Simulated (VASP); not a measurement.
# WS2 (P6_3/mmc) in VASP: notebook

The runs below take WS2 through single point, relaxation of cell and atoms, with PBEsol+D3(BJ).

All numbers are computed with VASP 6.6.1; they aren't measurements. Logs are shortened: lines on timing, memory, paths and dates and some standing lists are left out, and cuts for length are marked.

## Step 1: The cell of the first run

It takes space group P6_3/mmc (No. 194, hexagonal). Conventional cell: a = 3.115 Å, b = 3.115 Å, c = 11.776 Å, α = 90.00°, β = 90.00°, γ = 120.00°. Within 3.2 Å of W (site symmetry -6m2) lie 6 S at 2.39 Å and 6 W at 3.11 Å. Within 3.3 Å of S (site symmetry 3m) lie 3 W at 2.39 Å and 10 S at 3.11 to 3.28 Å.

## Step 2: Single point, PBEsol+D3(BJ)

The input, INCAR:

```
  PREC = Accurate
  ENCUT = 520
  EDIFF = 1E-6
  ISMEAR = 0
  SIGMA = 0.02
  LREAL = False
  LASPH = True
  NELM = 80
  ALGO = Normal
  ISIF = 2
  LWAVE = False
  LCHARG = False
  GGA = PS
  IVDW = 12
  NBANDS = 35
```

The input, KPOINTS:

```
Automatic mesh
0
Gamma
  12 12 2
```

The input, POSCAR:

```
WS2
1.0
    3.1147586697      0.0000000029      0.0000000000
   -1.5573793373      2.6974601332      0.0000000000
    0.0000000000      0.0000000000     11.7761088768
W S
2 4
Direct
    0.6666666667      0.3333333333      0.2500000000
    0.3333333333      0.6666666667      0.7500000000
    0.6666666667      0.3333333333      0.6164944155
    0.3333333333      0.6666666667      0.3835055845
    0.6666666667      0.3333333333      0.8835055845
    0.3333333333      0.6666666667      0.1164944155
```

Potentials or basis: VASP PAW PBE potentials, release 64 (W_sv, S).

Launch:

```sh
$ cat potpaw_PBE.64/W_sv/POTCAR potpaw_PBE.64/S/POTCAR > POTCAR
$ mpirun -np 1 vasp_std > vasp.out
```

OUTCAR:

```text
PREC = Accurate
   ENCUT = 520
   EDIFF = 1E-6
   ISMEAR = 0
   LREAL = False
   LASPH = True
   NELM = 80
   ISIF = 2
   GGA = PS
   IVDW = 12
 IVDW          = 12

 ion  position               nearest neighbor table
   1  0.667  0.333  0.250-   4 2.39   6 2.39   4 2.39   6 2.39   4 2.39   6 2.39
   2  0.333  0.667  0.750-   3 2.39   5 2.39   3 2.39   5 2.39   3 2.39   5 2.39
   3  0.667  0.333  0.616-   2 2.39   2 2.39   2 2.39
   4  0.333  0.667  0.384-   1 2.39   1 2.39   1 2.39
   5  0.667  0.333  0.884-   2 2.39   2 2.39   2 2.39
   6  0.333  0.667  0.116-   1 2.39   1 2.39   1 2.39

  LATTYP: Found a hexagonal cell.
 ALAT       =     3.1147586697
 C/A-ratio  =     3.7807451959

  Lattice vectors:

 A1 = (   3.1147586697,   0.0000000029,   0.0000000000)
 A2 = (  -1.5573793373,   2.6974601332,   0.0000000000)
 A3 = (   0.0000000000,   0.0000000000,  11.7761088768)

Analysis of symmetry for initial positions (statically):
=====================================================================
 Subroutine PRICEL returns:
 Original cell was already a primitive cell.

 Routine SETGRP: Setting up the symmetry group for a
 hexagonal supercell.

 Subroutine GETGRP returns: Found 24 space group operations
 (whereof 12 operations were pure point group operations)
 out of a pool of 24 trial point group operations.

The static configuration has the point symmetry D_3d.
 The point group associated with its full space group is D_6h.

Analysis of symmetry for dynamics (positions and initial velocities):
=====================================================================
 Subroutine PRICEL returns:
 Original cell was already a primitive cell.

 Routine SETGRP: Setting up the symmetry group for a
 hexagonal supercell.

 Subroutine GETGRP returns: Found 24 space group operations
 (whereof 12 operations were pure point group operations)
 out of a pool of 24 trial point group operations.

The dynamic configuration has the point symmetry D_3d.
 The point group associated with its full space group is D_6h.

 Subroutine INISYM returns: Found 24 space group operations
 (whereof 12 operations are pure point group operations),
 and found     1 'primitive' translations

----------------------------------------------------------------------------------------

                                     Primitive cell

  volume of cell :      98.9421

  direct lattice vectors                    reciprocal lattice vectors
     3.114758670  0.000000003  0.000000000     0.321052160  0.185359552  0.000000000
    -1.557379337  2.697460133  0.000000000    -0.000000000  0.370719102  0.000000000
     0.000000000  0.000000000 11.776108877     0.000000000  0.000000000  0.084917693

  length of vectors
     3.114758670  3.114758670 11.776108877     0.370719102  0.370719102  0.084917693

  position of ions in fractional coordinates (direct lattice)
     0.666666667  0.333333333  0.250000000
     0.333333333  0.666666667  0.750000000
     0.666666667  0.333333333  0.616494416
     0.333333333  0.666666667  0.383505584
     0.666666667  0.333333333  0.883505584
     0.333333333  0.666666667  0.116494416

  ion indices of the primitive-cell ions
   primitive index   ion index
                 1           1
                 2           2
                 3           3
                 4           4
                 5           5
                 6           6

----------------------------------------------------------------------------------------

 KPOINTS: Automatic mesh

Automatic generation of k-mesh.
 Grid dimensions read from file:
 generate k-points for:   12   12    2

 Generating k-lattice:

  Cartesian coordinates                     Fractional coordinates (reciprocal lattice)
     0.026754347  0.015446629  0.000000000     0.083333333  0.000000000  0.000000000
    -0.000000000  0.030893259  0.000000000     0.000000000  0.083333333  0.000000000
     0.000000000  0.000000000  0.042458847     0.000000000  0.000000000  0.500000000

  Length of vectors
     0.030893259  0.030893259  0.042458847

  Shift w.r.t. Gamma in fractional coordinates (k-lattice)
     0.000000000  0.000000000  0.000000000

 Subroutine IBZKPT returns following result:
 ===========================================

 Found     38 irreducible k-points:

 Following reciprocal coordinates:
            Coordinates               Weight
  0.000000  0.000000  0.000000      1.000000
  0.083333 -0.000000  0.000000      6.000000
  0.166667 -0.000000  0.000000      6.000000
  0.250000 -0.000000  0.000000      6.000000
  0.333333 -0.000000  0.000000      6.000000
  0.416667 -0.000000  0.000000      6.000000
[... 16 lines left out ...]
  0.250000 -0.000000  0.500000      6.000000
  0.333333 -0.000000  0.500000      6.000000
 [... further k-points ...]
   k-points           NKPTS =     38   k-points in BZ     NKDIM =     38   number of bands    NBANDS=     35
   number of dos      NEDOS =    301   number of ions     NIONS =      6
   total plane-waves  NPLWV =  51840
   dimension x,y,z NGX =    24 NGY =   24 NGZ =   90
   dimension x,y,z NGXF=    48 NGYF=   48 NGZF=  180
   ions per type =               2   4
   NGX,Y,Z   is equivalent  to a cutoff of  12.81, 12.81, 12.71 a.u.
   NGXF,Y,Z  is equivalent  to a cutoff of  25.62, 25.62, 25.41 a.u.
 SYSTEM =  unknown system
   PREC   = accura    normal or accurate (medium, high low for compatibility)
   ISTART =      0    job   : 0-new  1-cont  2-samecut
   ICHARG =      2    charge: 1-file 2-atom 10-const
   ISPIN  =      1    spin polarized calculation?
   LNONCOLLINEAR =      F non collinear calculations
   LSORBIT =      F    spin-orbit coupling
   LASPH  =      T    aspherical Exc in radial PAW
   ENCUT  =  520.0 eV  38.22 Ry    6.18 a.u.   5.79  5.79 21.90*2*pi/ulx,y,z
   NELM   =     80;   NELMIN=  2; NELMDL= -5     # of ELM steps
   EDIFF  = 0.1E-05   stopping-criterion for ELM
   LREAL  =      F    real-space projection
   EDIFFG = 0.1E-04   stopping-criterion for IOM
   NSW    =      0    number of steps for IOM
   IBRION =     -1    ionic relax: 0-MD 1-quasi-New 2-CG
   NFREE  =      0    steps in history (QN), initial steepest desc. (CG)
   ISIF   =      2    stress and relaxation
   ISYM   =      2    0-nonsym 1-usesym 2-fastsym
   POTIM  = 0.5000    time-step for ionic-motion
   TEBEG  =    0.0;   TEEND  =   0.0 temperature during run
   PSTRESS=    0.0 pullay stress
   NELECT =      52.0000    total number of electrons
   NUPDOWN=      -1.0000    fix difference up-down
   EMIN   =  10.00;   EMAX   =-10.00  energy-range for DOS
   EFERMI =   0.00;   METHOD = LEGACY
   ISMEAR =     0;   SIGMA  =   0.02  broadening in eV -4-tet -1-fermi 0-gaus
   EFERMI_NEDOS =   21; number of points for ismear=-14 and -15
   IALGO  =     38    algorithm
   IMIX   =      4    mixing-type and parameters
     AMIX     =   0.40;   BMIX     =  1.00
     AMIX_MAG =   1.60;   BMIX_MAG =  1.00
  volume/ion in A,a.u.               =      16.49       111.28
  Fermi-wavevector in a.u.,A,eV,Ry     =   1.321140  2.496593 23.747759  1.745411
  Thomas-Fermi vector in A             =   2.450915
   LORBIT       =      0    0 simple, 1 ext, 2 COOP (PROOUT), +10 PAW based schemes
   GGA     = PS    functional components
   LHFCALC =     F    Hartree Fock is set to
   AEXX    =    0.0000 exact exchange contribution
   IVDW    =    12    specifies the selected vdW correction
   LEPSILON=     F    determine dielectric tensor
   LRPA    =     F    only Hartree local field effects (RPA)
 non-spin polarized calculation
 Gauss-broadening in eV      SIGMA  =   0.02
  energy-cutoff  :      520.00
  volume of cell :       98.94
 maximum number of plane-waves:      2692
 NGX is ok and might be reduce to    24
   NGX = 11   NGY = 11   NGZ = 43

 number of electron      52.0000001 magnetization

 Free energy of the ion-electron system (eV)
  ---------------------------------------------------
  ext. energy  EPLUGINS =         0.00000000
  ---------------------------------------------------
  free energy    TOTEN  =       -50.44822726 eV

  energy without entropy =      -50.44822726  energy(sigma->0) =      -50.44822726

 E-fermi :   8.5841     XC(G=0): -11.5823

 val. band max:        8.4587496901   @ k =   0.0000   0.0000   0.0000
 cond. band min:       9.1401865667   @ k =   0.1667   0.1667   0.0000
 fundamental gap:      0.6814368766
 Fermi energy:         8.5841006433

 k-point     1 :       0.0000    0.0000    0.0000
  band No.  band energies     occupation
      1     -66.1819      2.00000
      2     -66.1819      2.00000
      3     -30.4888      2.00000
      4     -30.4887      2.00000
      5     -30.2602      2.00000
      6     -30.2602      2.00000
[... 27 lines left out ...]
     34      11.0243      0.00000
     35      13.2901      0.00000

 k-point     2 :       0.0833   -0.0000    0.0000
  band No.  band energies     occupation
      1     -66.1804      2.00000
      2     -66.1804      2.00000
      3     -30.4835      2.00000
      4     -30.4834      2.00000
      5     -30.2894      2.00000
      6     -30.2894      2.00000
[... 27 lines left out ...]
     34      10.9800      0.00000
     35      13.8606      0.00000

 k-point     3 :       0.1667   -0.0000    0.0000
  band No.  band energies     occupation
      1     -66.1761      2.00000
      2     -66.1761      2.00000
      3     -30.4690      2.00000
      4     -30.4689      2.00000
      5     -30.3683      2.00000
      6     -30.3683      2.00000
[... 27 lines left out ...]
     34      11.5643      0.00000
     35      15.0036      0.00000
[... 723 lines left out ...]
 k-point    23 :       0.2500   -0.0000    0.5000
  band No.  band energies     occupation
      1     -66.1704      2.00000
      2     -66.1704      2.00000
      3     -30.4744      2.00000
      4     -30.4744      2.00000
      5     -30.4490      2.00000
      6     -30.4490      2.00000
[... 27 lines left out ...]
     34      11.9899      0.00000
     35      14.9398      0.00000

 k-point    24 :       0.3333   -0.0000    0.5000
  band No.  band energies     occupation
      1     -66.1646      2.00000
      2     -66.1646      2.00000
      3     -30.5787      2.00000
      4     -30.5787      2.00000
      5     -30.4290      2.00000
      6     -30.4290      2.00000
[... 27 lines left out ...]
     34      12.3318      0.00000
     35      14.1148      0.00000

 [... further k-points ...]

------------------------ aborting loop because EDIFF is reached ----------------------------------------

 Edisp (eV)   -2.49657

 E8    (eV) :    -1.6201

  FORCE on cell =-STRESS in cart. coord.  units (eV):
  Direction    XX          YY          ZZ          XY          YZ          ZX
  --------------------------------------------------------------------------------------
  -------------------------------------------------------------------------------------
  Total       0.08358     0.08358     0.11580     0.00000     0.00000     0.00000
  in kB       1.35342     1.35342     1.87510     0.00000     0.00000     0.00000
  external pressure =        1.53 kB  Pullay stress =        0.00 kB

 VOLUME and BASIS-vectors are now :
 -----------------------------------------------------------------------------
  energy-cutoff  :      520.00
  volume of cell :       98.94
      direct lattice vectors                 reciprocal lattice vectors
     3.114758670  0.000000003  0.000000000     0.321052160  0.185359552  0.000000000
    -1.557379337  2.697460133  0.000000000    -0.000000000  0.370719102  0.000000000
     0.000000000  0.000000000 11.776108877     0.000000000  0.000000000  0.084917693

 POSITION                                       TOTAL-FORCE (eV/Angst)
 -----------------------------------------------------------------------------------
      1.55738      0.89915      2.94403        -0.000000      0.000000     -0.000000
     -0.00000      1.79831      8.83208         0.000000     -0.000000     -0.000000
      1.55738      0.89915      7.25991         0.000000     -0.000000     -0.019135
     -0.00000      1.79831      4.51620        -0.000000      0.000000      0.019135
      1.55738      0.89915     10.40426         0.000000     -0.000000      0.019135
     -0.00000      1.79831      1.37185        -0.000000      0.000000     -0.019135
 -----------------------------------------------------------------------------------
    total drift:                               -0.000000      0.000000     -0.000000

  FREE ENERGIE OF THE ION-ELECTRON SYSTEM (eV)
  ---------------------------------------------------
  free  energy   TOTEN  =       -52.9447990087 eV

  energy  without entropy=      -52.9447990087  energy(sigma->0) =      -52.94479901
```

It took 2.1 min on 1 thread of Intel Xeon 6975P-C (Granite Rapids), shared host; peak memory 0.28 GiB.

What came out:

```yaml
Free_energy: -52.9448 eV
Pressure: 0.2 GPa
Largest_force: 0.019 eV/Å
Band_gap_on_the_k_mesh: 0.68 eV (least direct gap 1.93 eV)
Dispersion_energy_per_atom: -0.416 eV
```

Forces on the atoms (eV/Å):
```
W    0.000  0.000  0.000
W    0.000  0.000  0.000
S    0.000  0.000 -0.019
S    0.000  0.000  0.019
S    0.000  0.000  0.019
S    0.000  0.000 -0.019
```

Caveat: the PAW data sets were made with another functional, which shifts forces and pressure a little; spin-orbit coupling is left out, which moves the levels of the heavy elements. A k mesh can miss the band edges.

## Step 3: Single point, PBEsol+D3(BJ)

The input, INCAR:

```
PREC = Accurate
ENCUT = 520
EDIFF = 1E-6
ISMEAR = 0
SIGMA = 0.02
LREAL = F
LASPH = T
NELM = 100
ALGO = Normal
ISIF = 2
LWAVE = F
LCHARG = F
GGA = PS
IVDW = 12
NBANDS = 35
```

The input, KPOINTS:

```
Automatic mesh
0
Gamma
  12 12 4
```

The input, POSCAR:

```
WS2
1.0
    3.1147415266      0.0000000029      0.0000000000
   -1.5573707658      2.6974452868      0.0000000000
    0.0000000000      0.0000000000     11.7723510731
W S
2 4
Direct
    0.6666666667      0.3333333333      0.2500000000
    0.3333333333      0.6666666667      0.7500000000
    0.6666666667      0.3333333333      0.6164530649
    0.3333333333      0.6666666667      0.3835469351
    0.6666666667      0.3333333333      0.8835469351
    0.3333333333      0.6666666667      0.1164530649
```

Potentials or basis: VASP PAW PBE potentials, release 64 (W_sv, S).

Launch:

```sh
$ cat potpaw_PBE.64/W_sv/POTCAR potpaw_PBE.64/S/POTCAR > POTCAR
$ mpirun -np 1 vasp_std > vasp.out
```

It took 2.7 min on 1 thread of Intel Xeon 6975P-C (Granite Rapids), shared host; peak memory 0.32 GiB.

It converged, with:

```yaml
Free_energy: -52.9453 eV
Pressure: 0.1 GPa
Largest_force: 0.019 eV/Å
Band_gap_on_the_k_mesh: 0.68 eV (least direct gap 1.93 eV)
Dispersion_energy_per_atom: -0.416 eV
```

Forces on the atoms (eV/Å):
```
W    0.000  0.000  0.000
W    0.000  0.000  0.000
S    0.000  0.000 -0.019
S    0.000  0.000  0.019
S    0.000  0.000  0.019
S    0.000  0.000 -0.019
```

Levels at points of the mesh, in eV from the valence-band top:
```csv
k point,band 22,band 23,band 24,band 25,band 26,band 27,band 28,band 29,band 30,band 31
"(0.00, 0.00, 0.00)",-2.27,-2.27,-1.58,-1.26,0.00,2.22,2.22,2.24,2.24,2.26
"(0.50, 0.00, 0.00)",-2.94,-2.14,-2.01,-1.77,-1.71,2.32,2.40,2.44,2.96,2.96
"(0.00, 0.00, 0.50)",-2.32,-2.32,-2.32,-0.31,-0.31,2.21,2.21,2.21,2.21,2.43
"(0.50, 0.00, 0.50)",-3.18,-1.95,-1.95,-1.82,-1.82,2.35,2.35,2.75,2.75,3.33
```

Caveat: the PAW data sets were made with another functional, which shifts forces and pressure a little; spin-orbit coupling is left out, which moves the levels of the heavy elements. A k mesh can miss the band edges.

(Part 1 of 2 ends here.)
